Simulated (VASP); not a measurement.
Runs of VASP 6.6.1 on BN. The structure is that of space group P4_2/mnm (No. 136), or close to it. The cells are those of the table. 

| cell | gap on the mesh (eV) | pressure (GPa) | largest force (eV/Å) |
| --- | --- | --- | --- |
| a = 4.299, b = 4.299, c = 2.462 Å, 8 atoms | (b) | 33.2 | 0.12 |
| a = 4.464, b = 4.464, c = 2.310 Å, 8 atoms | 4.14 | 36.2 | 1.27 |
| a = 4.464, b = 4.464, c = 2.233 Å, 8 atoms | 3.72 | 58.2 | 1.88 |
| a = 4.398, b = 4.398, c = 2.310 Å, 8 atoms | (a) | 49.4 | 1.22 |
| a = 4.398, b = 4.398, c = 2.386 Å, 8 atoms | 4.51 | 30.0 | 0.70 |

Alike in all rows: task single point; level PBEsol; potentials or basis VASP PAW PBE potentials, release 64 (B, N); no spin polarisation; k mesh 6 × 6 × 10; cutoff (eV) 520; smearing gaussian 0.05 eV.

Problem. Estimate the missing entries.

Solution. (a) 4.23; (b) 4.52.

Caveats: the PAW data sets were made with another functional, which shifts forces and pressure a little; the stress differs along the axes, from 29 to 41 GPa (at least some runs); the stress differs along the axes, from -4 to 116 GPa (at least some runs); the stress differs along the axes, from 1 to 173 GPa (at least some runs); the stress differs along the axes, from 12 to 124 GPa (at least some runs); the stress differs along the axes, from 8 to 75 GPa (at least some runs).

A k mesh can miss the band edges.

Cost: 5 timed runs behind this (PBEsol single point; inputs of 8 atoms) needed 55 to 96 s of wall time each (median 83 s), on one MPI rank of Intel Xeon Platinum 8375C (Ice Lake). Launch command: `mpirun -np 1 vasp_std > vasp.out`. The hosts were shared with other jobs, which can slow a run.
